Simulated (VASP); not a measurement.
A run of VASP 6.6.1 is set up as follows.

The input INCAR:

```
SYSTEM = Si
PREC = Accurate
ENCUT = 520
EDIFF = 1E-7
ISMEAR = 0
SIGMA = 0.05
LREAL = Auto
LASPH = .TRUE.
NELM = 80
ALGO = Normal
ISIF = 2
LWAVE = .FALSE.
LCHARG = .FALSE.
GGA = PE
IBRION = 2
NSW = 80
EDIFFG = -0.03
```

KPOINTS

```
Automatic mesh
0
G
  2 2 2
  0 0 0
```

Contents of POSCAR:

```
Si
1.0
    0.0000000000      5.4300000000      5.4300000000
    5.4300000000      0.0000000000      5.4300000000
    5.4300000000      5.4300000000      0.0000000000
Si
17
Direct
    0.0000000000      0.0000000000      0.0000000000
    0.1250000000      0.1250000000      0.1250000000
    0.0000000000      0.0000000000      0.5000000000
    0.1250000000      0.1250000000      0.6250000000
    0.0000000000      0.5000000000      0.0000000000
    0.1250000000      0.6250000000      0.1250000000
    0.0000000000      0.5000000000      0.5000000000
    0.1250000000      0.6250000000      0.6250000000
    0.5000000000      0.0000000000      0.0000000000
    0.6250000000      0.1250000000      0.1250000000
    0.5000000000      0.0000000000      0.5000000000
    0.6250000000      0.1250000000      0.6250000000
    0.5000000000      0.5000000000      0.0000000000
    0.6250000000      0.6250000000      0.1250000000
    0.5000000000      0.5000000000      0.5000000000
    0.6250000000      0.6250000000      0.6250000000
    0.8151782300      0.8186543400      0.5584634900
```

Potentials or basis: VASP PAW PBE potentials, release 64 (Si).

Launch:

```console
$ cat potpaw_PBE.64/Si/POTCAR > POTCAR
$ mpirun -np 1 vasp_std > vasp.out
```

(1) What does it give for the band gap on the k mesh?

(2) Predict the energy gained by relaxing.

Results:

(1) 0.02 eV.

(2) 57.0 meV/atom.

Caveat: the k points lie up to 0.50 Å⁻¹ apart; the smearing spreads over this small gap.

Run time: the PBE relaxation behind this (17 atoms in its input) needed 27 min of wall time on one MPI rank of AMD EPYC 9R45 (Zen 5). The host was shared with other jobs.
